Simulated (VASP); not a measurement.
Sc2As3Se3, 8 atoms in the cell. Symmetry: Pmmm, No. 47, orthorhombic system. Conventional cell: a = 4.542 Å, b = 4.552 Å, c = 9.080 Å, α = 90.00°, β = 90.00°, γ = 90.00°. Within 4.2 Å of Sc (site symmetry mm2) lie 6 Se at 3.18 to 3.24 Å and 6 As at 3.22 to 3.25 Å. As (site symmetry mm2) has 6 Se at 3.20 to 3.23 Å and 4 Sc at 3.22 Å and 2 As at 3.23 Å within 4.2 Å. As (site symmetry mmm) has 4 Se at 3.22 Å and 4 As at 3.23 Å and 4 Sc at 3.25 Å within 4.2 Å. Within 4.2 Å of Se (site symmetry mmm) lie 4 Sc at 3.18 Å and 4 As at 3.20 Å and 4 Se at 3.22 Å. Se (site symmetry mmm) has 8 As at 3.22 to 3.23 Å and 4 Sc at 3.24 Å within 4.2 Å. Within 4.2 Å of Se (site symmetry mmm) lie 4 Sc at 3.18 Å and 4 As at 3.20 Å and 4 Se at 3.22 Å. The cell was generated, and may not be a known phase.

```yaml
Program: VASP 6.6.1
Task: relaxation of cell and atoms
Functional: PBE
Potentials_or_basis: VASP PAW PBE potentials, release 64 (Sc_sv, As, Se)
Cutoff: 600 eV
k_mesh: 4 × 4 × 2
Occupations: gaussian, width 0.2 eV
Spin: no spin polarisation
Dipole_correction: no
Further_INCAR_settings: ALGO = Normal; EDIFF = 1e-06; IBRION = 2; EDIFFG = -0.08; NSW = 36; ISIF = 3
```

Potentials or basis: VASP PAW PBE potentials, release 64 (Sc_sv, As, Se).

The run is started by

```bash
$ cat potpaw_PBE.64/Sc_sv/POTCAR potpaw_PBE.64/As/POTCAR potpaw_PBE.64/Se/POTCAR > POTCAR
$ mpirun -np 1 vasp_std > vasp.out
```

Hardware: 1 thread of Intel(R) Xeon(R) 6975P-C (Granite Rapids) (shared host).

Problem. Estimate the wall time of this run.

Solution. It took 14 min on 1 thread of Intel(R) Xeon(R) 6975P-C (Granite Rapids), on a shared host, peak memory 0.41 GiB. Counts: scf iterations 173, k points 18, ion steps 20.
